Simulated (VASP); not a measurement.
# PmP (Pm-3m) in VASP: density of states with PBEsol

Aim: the density of states of PmP with PBEsol.

Everything below comes from runs of VASP 6.6.1. Logs are shortened: lines on timing, memory, paths and dates and some standing lists are left out, and cuts for length are marked.

**1. The cell of the first run**

The structure is cubic, space group Pm-3m (No. 221). Conventional cell: a = 3.493 Å, b = 3.493 Å, c = 3.493 Å, α = 90.00°, β = 90.00°, γ = 90.00°. Pm (site symmetry m-3m) has 8 P at 3.02 Å and 6 Pm at 3.49 Å within 4.0 Å. P (site symmetry m-3m) has 8 Pm at 3.02 Å and 6 P at 3.49 Å within 4.0 Å.

**2. Density of states, PBEsol, collinear spin, ferromagnetic start**

Contents of POSCAR:

```
PmP
1.0
    3.4927987120      0.0000000000      0.0000000000
    0.0000000000      3.4927987120      0.0000000000
    0.0000000000      0.0000000000      3.4927987120
Pm P
1 1
Direct
    0.0000000000      0.0000000000      0.0000000000
    0.5000000000      0.5000000000      0.5000000000
```

Contents of INCAR.step1:

```
ALGO = Normal
EDIFF = 1E-6
ENCUT = 520
GGA = PS
ISIF = 2
ISMEAR = 0
ISPIN = 2
LASPH = True
LCHARG = True
LMAXMIX = 6
LREAL = False
LWAVE = False
MAGMOM = 4.71 0
NBANDS = 21
NELM = 150
PREC = Accurate
SIGMA = 0.05
```

Contents of KPOINTS.step1:

```
k-points
0
Gamma
  10 10 10
```

Contents of INCAR.step2:

```
ALGO = Normal
EDIFF = 1E-6
ENCUT = 520
GGA = PS
ICHARG = 11
ISIF = 2
ISMEAR = -5
ISPIN = 2
LASPH = True
LCHARG = False
LMAXMIX = 6
LORBIT = 10
LREAL = False
LWAVE = False
MAGMOM = 4.71 0
NBANDS = 21
NEDOS = 1001
NELM = 150
PREC = Accurate
SIGMA = 0.05
```

Contents of KPOINTS.step2:

```
k-points
0
Gamma
  15 15 15
```

Potentials or basis: VASP PAW PBE potentials, release 64 (Pm, P).

Command:

```
$ cat potpaw_PBE.64/Pm/POTCAR potpaw_PBE.64/P/POTCAR > POTCAR
$ cp INCAR.step1 INCAR
$ cp KPOINTS.step1 KPOINTS
$ mpirun -np 1 vasp_std > vasp.out
$ cp INCAR.step2 INCAR
$ cp KPOINTS.step2 KPOINTS
$ mpirun -np 1 vasp_std > vasp.out
```

OUTCAR:

```text
EDIFF = 1E-6
   ENCUT = 520
   GGA = PS
   ICHARG = 11
   ISIF = 2
   ISMEAR = -5
   ISPIN = 2
   LASPH = True
   LORBIT = 10
   LREAL = False
   NELM = 150
   PREC = Accurate

 ion  position               nearest neighbor table
   1  0.000  0.000  0.000-   2 3.02   2 3.02   2 3.02   2 3.02   2 3.02   2 3.02   2 3.02   2 3.02

   2  0.500  0.500  0.500-   1 3.02   1 3.02   1 3.02   1 3.02   1 3.02   1 3.02   1 3.02   1 3.02

  LATTYP: Found a simple cubic cell.
 ALAT       =     3.4927987120

  Lattice vectors:

 A1 = (   3.4927987120,   0.0000000000,   0.0000000000)
 A2 = (   0.0000000000,   3.4927987120,   0.0000000000)
 A3 = (   0.0000000000,   0.0000000000,   3.4927987120)

Analysis of symmetry for initial positions (statically):
=====================================================================
 Subroutine PRICEL returns:
 Original cell was already a primitive cell.

 Routine SETGRP: Setting up the symmetry group for a
 simple cubic supercell.

 Subroutine GETGRP returns: Found 48 space group operations
 (whereof 48 operations were pure point group operations)
 out of a pool of 48 trial point group operations.

The static configuration has the point symmetry O_h .

Analysis of symmetry for dynamics (positions and initial velocities):
=====================================================================
 Subroutine PRICEL returns:
 Original cell was already a primitive cell.

 Routine SETGRP: Setting up the symmetry group for a
 simple cubic supercell.

 Subroutine GETGRP returns: Found 48 space group operations
 (whereof 48 operations were pure point group operations)
 out of a pool of 48 trial point group operations.

The dynamic configuration has the point symmetry O_h .

Analysis of structural, dynamic, and magnetic symmetry:
=====================================================================
 Subroutine PRICEL returns:
 Original cell was already a primitive cell.

 Routine SETGRP: Setting up the symmetry group for a
 simple cubic supercell.

 Subroutine GETGRP returns: Found 48 space group operations
 (whereof 48 operations were pure point group operations)
 out of a pool of 48 trial point group operations.

The overall configuration has the point symmetry O_h .

 Subroutine INISYM returns: Found 48 space group operations
 (whereof 48 operations are pure point group operations),
 and found     1 'primitive' translations

----------------------------------------------------------------------------------------

                                     Primitive cell

  volume of cell :      42.6109

  direct lattice vectors                    reciprocal lattice vectors
     3.492798712  0.000000000  0.000000000     0.286303358  0.000000000  0.000000000
     0.000000000  3.492798712  0.000000000     0.000000000  0.286303358  0.000000000
     0.000000000  0.000000000  3.492798712     0.000000000  0.000000000  0.286303358

  length of vectors
     3.492798712  3.492798712  3.492798712     0.286303358  0.286303358  0.286303358

  position of ions in fractional coordinates (direct lattice)
     0.000000000  0.000000000  0.000000000
     0.500000000  0.500000000  0.500000000

  ion indices of the primitive-cell ions
   primitive index   ion index
                 1           1
                 2           2

----------------------------------------------------------------------------------------

 KPOINTS: k-points

Automatic generation of k-mesh.
 Grid dimensions read from file:
 generate k-points for:   15   15   15

 Generating k-lattice:

  Cartesian coordinates                     Fractional coordinates (reciprocal lattice)
     0.019086891  0.000000000  0.000000000     0.066666667  0.000000000  0.000000000
     0.000000000  0.019086891  0.000000000     0.000000000  0.066666667  0.000000000
     0.000000000  0.000000000  0.019086891     0.000000000  0.000000000  0.066666667

  Length of vectors
     0.019086891  0.019086891  0.019086891

  Shift w.r.t. Gamma in fractional coordinates (k-lattice)
     0.000000000  0.000000000  0.000000000

 TETIRR: Found   1667 inequivalent tetrahedra from    20250

 Subroutine IBZKPT returns following result:
 ===========================================

 Found    120 irreducible k-points:

 Following reciprocal coordinates:
            Coordinates               Weight
  0.000000  0.000000  0.000000      1.000000
  0.066667  0.000000  0.000000      6.000000
  0.133333  0.000000  0.000000      6.000000
  0.200000  0.000000  0.000000      6.000000
  0.266667  0.000000  0.000000      6.000000
  0.333333  0.000000  0.000000      6.000000
[... 16 lines left out ...]
  0.266667  0.200000  0.000000     24.000000
  0.333333  0.200000  0.000000     24.000000
 [... further k-points ...]
   k-points           NKPTS =    120   k-points in BZ     NKDIM =    120   number of bands    NBANDS=     21
   number of dos      NEDOS =   1001   number of ions     NIONS =      2
   total plane-waves  NPLWV =  21952
   dimension x,y,z NGX =    28 NGY =   28 NGZ =   28
   dimension x,y,z NGXF=    56 NGYF=   56 NGZF=   56
   ions per type =               1   1
   NGX,Y,Z   is equivalent  to a cutoff of  13.33, 13.33, 13.33 a.u.
   NGXF,Y,Z  is equivalent  to a cutoff of  26.65, 26.65, 26.65 a.u.
 SYSTEM =  unknown system
   PREC   = accura    normal or accurate (medium, high low for compatibility)
   ISTART =      0    job   : 0-new  1-cont  2-samecut
   ICHARG =     11    charge: 1-file 2-atom 10-const
   ISPIN  =      2    spin polarized calculation?
   LNONCOLLINEAR =      F non collinear calculations
   LSORBIT =      F    spin-orbit coupling
   LASPH  =      T    aspherical Exc in radial PAW
   ENCUT  =  520.0 eV  38.22 Ry    6.18 a.u.   6.49  6.49  6.49*2*pi/ulx,y,z
   NELM   =    150;   NELMIN=  2; NELMDL=  0     # of ELM steps
   EDIFF  = 0.1E-05   stopping-criterion for ELM
   LREAL  =      F    real-space projection
   EDIFFG = 0.1E-04   stopping-criterion for IOM
   NSW    =      0    number of steps for IOM
   IBRION =     -1    ionic relax: 0-MD 1-quasi-New 2-CG
   NFREE  =      0    steps in history (QN), initial steepest desc. (CG)
   ISIF   =      2    stress and relaxation
   ISYM   =      2    0-nonsym 1-usesym 2-fastsym
   POTIM  = 0.5000    time-step for ionic-motion
   TEBEG  =    0.0;   TEEND  =   0.0 temperature during run
   PSTRESS=    0.0 pullay stress
   NELECT =      20.0000    total number of electrons
   NUPDOWN=      -1.0000    fix difference up-down
   EMIN   =  10.00;   EMAX   =-10.00  energy-range for DOS
   EFERMI =   0.00;   METHOD = LEGACY
   ISMEAR =    -5;   SIGMA  =   0.05  broadening in eV -4-tet -1-fermi 0-gaus
   EFERMI_NEDOS =   21; number of points for ismear=-14 and -15
   IALGO  =     38    algorithm
   IMIX   =      4    mixing-type and parameters
     AMIX     =   0.40;   BMIX     =  1.00
     AMIX_MAG =   1.60;   BMIX_MAG =  1.00
  volume/ion in A,a.u.               =      21.31       143.78
  Fermi-wavevector in a.u.,A,eV,Ry     =   1.272266  2.404234 22.023219  1.618661
  Thomas-Fermi vector in A             =   2.405154
   LORBIT       =     10    0 simple, 1 ext, 2 COOP (PROOUT), +10 PAW based schemes
   GGA     = PS    functional components
   LHFCALC =     F    Hartree Fock is set to
   AEXX    =    0.0000 exact exchange contribution
   IVDW    =     0    specifies the selected vdW correction
   LEPSILON=     F    determine dielectric tensor
   LRPA    =     F    only Hartree local field effects (RPA)
 spin polarized calculation
 Fermi weights with tetrahedron method with Bloechl corrections
  energy-cutoff  :      520.00
  volume of cell :       42.61
 maximum number of plane-waves:      1189
 NGX is ok and might be reduce to    28

 number of electron      19.9999998 magnetization       4.0906500

 Free energy of the ion-electron system (eV)
  ---------------------------------------------------
  ext. energy  EPLUGINS =         0.00000000
  ---------------------------------------------------
  free energy    TOTEN  =       -15.99675780 eV

  energy without entropy =      -15.99675780  energy(sigma->0) =      -15.99675780

 E-fermi :   7.5722     XC(G=0): -11.1059

 val. band max:        7.6010720157   @ k =   0.1333   0.0667   0.0000
 cond. band min:       7.5721864120   @ k =   0.4000   0.2667   0.0667
 fundamental gap:     -0.0288856037
 Fermi energy:         7.5722016292

 spin component 1

 k-point     1 :       0.0000    0.0000    0.0000
  band No.  band energies     occupation
      1     -30.9073      1.00000
      2     -10.9340      1.00000
      3     -10.9340      1.00000
      4     -10.9340      1.00000
      5      -3.0906      1.00000
      6       6.7752      1.00000
[... 13 lines left out ...]
     20      12.6660      0.00000
     21      12.6786      0.00000

 k-point     2 :       0.0667    0.0000    0.0000
  band No.  band energies     occupation
      1     -30.9043      1.00000
      2     -10.9821      1.00000
      3     -10.9298      1.00000
      4     -10.9298      1.00000
      5      -3.0230      1.00000
      6       6.5325      1.00000
[... 13 lines left out ...]
     20      12.7542      0.00000
     21      12.9371      0.00000

 k-point     3 :       0.1333    0.0000    0.0000
  band No.  band energies     occupation
      1     -30.8960      1.00000
      2     -11.1148      1.00000
      3     -10.9179      1.00000
      4     -10.9179      1.00000
      5      -2.8294      1.00000
      6       6.0292      1.00000
[... 13 lines left out ...]
     20      12.9948      0.00000
     21      13.5458      0.00000
[... 457 lines left out ...]
 k-point    23 :       0.2667    0.2000    0.0000
  band No.  band energies     occupation
      1     -30.8467      1.00000
      2     -11.4516      1.00000
      3     -11.2097      1.00000
      4     -10.8487      1.00000
      5      -1.9028      1.00000
      6       4.6466      1.00000
[... 13 lines left out ...]
     20      14.5166      0.00000
     21      16.2196      0.00000

 k-point    24 :       0.3333    0.2000    0.0000
  band No.  band energies     occupation
      1     -30.8333      1.00000
      2     -11.6256      1.00000
      3     -11.1836      1.00000
      4     -10.8301      1.00000
      5      -1.6640      1.00000
      6       4.1645      1.00000
[... 13 lines left out ...]
     20      14.2211      0.00000
     21      15.8534      0.00000

 [... further k-points ...]

 spin component 2

 k-point     1 :       0.0000    0.0000    0.0000
  band No.  band energies     occupation
      1     -28.9339      1.00000
      2      -9.4720      1.00000
      3      -9.4720      1.00000
      4      -9.4720      1.00000
      5      -3.2832      1.00000
      6       7.3740      1.00000
[... 13 lines left out ...]
     20      13.2580      0.00000
     21      13.2580      0.00000

 k-point     2 :       0.0667    0.0000    0.0000
  band No.  band energies     occupation
      1     -28.9306      1.00000
      2      -9.5309      1.00000
      3      -9.4669      1.00000
      4      -9.4669      1.00000
      5      -3.2093      1.00000
      6       6.9757      1.00000
[... 13 lines left out ...]
     20      13.3415      0.00000
     21      13.3682      0.00000

 k-point     3 :       0.1333    0.0000    0.0000
  band No.  band energies     occupation
      1     -28.9209      1.00000
      2      -9.6916      1.00000
      3      -9.4525      1.00000
      4      -9.4525      1.00000
      5      -3.0007      1.00000
      6       6.2730      1.00000
[... 13 lines left out ...]
     20      13.5647      0.00000
     21      13.9463      0.00000
[... 457 lines left out ...]
 k-point    23 :       0.2667    0.2000    0.0000
  band No.  band energies     occupation
      1     -28.8639      1.00000
      2     -10.0846      1.00000
      3      -9.7861      1.00000
      4      -9.3692      1.00000
      5      -2.0589      1.00000
      6       4.7093      1.00000
[... 13 lines left out ...]
     20      15.0530      0.00000
     21      16.7180      0.00000

 k-point    24 :       0.3333    0.2000    0.0000
  band No.  band energies     occupation
      1     -28.8484      1.00000
      2     -10.2805      1.00000
      3      -9.7538      1.00000
      4      -9.3466      1.00000
      5      -1.8326      1.00000
      6       4.2302      1.00000
[... 13 lines left out ...]
     20      14.6953      0.00000
     21      16.2625      0.00000

 [... further k-points ...]

------------------------ aborting loop because EDIFF is reached ----------------------------------------

  FORCE on cell =-STRESS in cart. coord.  units (eV):
  Direction    XX          YY          ZZ          XY          YZ          ZX
  --------------------------------------------------------------------------------------
  -------------------------------------------------------------------------------------
  Total       -1.2938310     -1.2938310     -1.2938310      0.0000000      0.0000000     -0.0000000
  in kB      -48.6482771    -48.6482771    -48.6482771      0.0000000      0.0000000     -0.0000000
  external PRESSURE =     -48.6482771 kB  Pullay stress =       0.0000000 kB

 VOLUME and BASIS-vectors are now :
 -----------------------------------------------------------------------------
  energy-cutoff  :      520.00
  volume of cell :       42.61
      direct lattice vectors                 reciprocal lattice vectors
     3.492798712  0.000000000  0.000000000     0.286303358  0.000000000  0.000000000
     0.000000000  3.492798712  0.000000000     0.000000000  0.286303358  0.000000000
     0.000000000  0.000000000  3.492798712     0.000000000  0.000000000  0.286303358

 POSITION                                       TOTAL-FORCE (eV/Angst)
 -----------------------------------------------------------------------------------
      0.00000      0.00000      0.00000         0.000000      0.000000      0.000000
      1.74640      1.74640      1.74640         0.000000      0.000000      0.000000
 -----------------------------------------------------------------------------------
    total drift:                               -0.000000      0.000000     -0.000000

  FREE ENERGIE OF THE ION-ELECTRON SYSTEM (eV)
  ---------------------------------------------------
  free  energy   TOTEN  =       -15.9967578048 eV

  energy  without entropy=      -15.9967578048  energy(sigma->0) =      -15.99675780

 total charge

# of ion       s       p       d       f       tot
--------------------------------------------------
    1        2.008   5.550   0.506   4.311  12.375
    2        1.042   1.459   0.000   0.000   2.501
--------------------------------------------------
tot          3.050   7.009   0.506   4.311  14.876

 magnetization (x)

# of ion       s       p       d       f       tot
--------------------------------------------------
    1       -0.008   0.002   0.060   4.180   4.234
    2       -0.017  -0.202   0.000   0.000  -0.218
--------------------------------------------------
tot         -0.025  -0.200   0.060   4.180   4.016
```

Wall time 1.8 min (1 thread of Intel Xeon 6975P-C (Granite Rapids), shared host); peak memory 0.3 GiB.

What came out:

```yaml
Net_moment: 4.09 μB per cell
Site_moments: Pm +4.23; P -0.22 μB
Valence_electrons_inside_the_program's_atomic_spheres: Pm 12.38; P 2.50
```

Caveat: the magnetic or orbital state may not be the lowest; the PAW data sets were made with another functional, which shifts forces and pressure a little; spin-orbit coupling is left out, which moves the levels of the heavy elements; without U or exact exchange the f levels are misplaced, which can close gaps and shift moments and volumes; tetrahedron occupations give inexact forces and stress in metals. The state reached can hang on the start; a lower one may exist.
